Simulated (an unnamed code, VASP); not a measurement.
Two plane-wave programs on Sb

The input INCAR:

```
SYSTEM = Sb
PREC = Accurate
ENCUT = 520
EDIFF = 1E-6
ISMEAR = 0
SIGMA = 0.15
LREAL = .False.
LASPH = .True.
NELM = 80
ALGO = Normal
ISIF = 2
LWAVE = .False.
LCHARG = .False.
GGA = PE
IVDW = 12
NBANDS = 12
```

File KPOINTS:

```
Automatic mesh
0
Gamma
  18 18 10
  0 0 0
```

POSCAR

```
Sb
1.0
    3.3184651768      0.0000000000      0.0000000000
   -1.6592325884      2.8738751447      0.0000000000
    0.0000000000      0.0000000000      5.3300000000
Sb
2
Direct
    0.3333333333      0.6666666667      0.2500000000
    0.6666666667      0.3333333333      0.7500000000
```

Input for the unnamed code:

```yaml
crystal:
  lattice:
    - [3.3184651768, 0.0, 0.0]
    - [-1.6592325884, 2.8738751447, 0.0]
    - [0.0, 0.0, 5.33]
  atoms:
    - { symbol: Sb, position: [0.3333333333, 0.6666666667, 0.25] }
    - { symbol: Sb, position: [0.6666666667, 0.3333333333, 0.75] }
basis:
  ecutwfc: 420
kpoints:
  mp_grid: { grid: [18, 18, 10] }
hamiltonian:
  xc: pbe
  dispersion: d3bj
scf:
  occupations: { method: gaussian, width: 0.15 }
output:
  forces: true
  stress: true
  eigenvalues: true
```

Change from the starting cell: strain -0.015 along x and y, +0.000 along z, atoms carried along.

Alike in both runs: task single point; functional PBE; dispersion D3(BJ); k mesh 18 × 18 × 10; occupations gaussian, width 0.15 eV; no spin polarisation.

```csv
,VASP,unnamed code
version,VASP 6.6.1,unnamed code
potentials or method,"VASP PAW PBE potentials, release 64 (Sb)","scalar-relativistic, plane waves, PAW"
plane-wave cutoff (eV),520,420
valence electrons in the cell,10,30
```

The unnamed code gave:

- gap on the k mesh at the Fermi level (eV): none
- pressure (GPa): 1.9
- traceless stress, the component that is largest in VASP (GPa): 1.14

Q: Estimate VASP's values.

A: gap on the k mesh at the Fermi level (eV): none; pressure (GPa): 1.8; traceless stress, the component that is largest in VASP (GPa): 1.13.

A gap of «none» marks a metal or a gap that the smearing closes. VASP's potentials hold 10 valence electrons a cell and the unnamed code's 30, so a difference there can come from the potentials and not from the codes.

Spin-orbit coupling is off throughout.
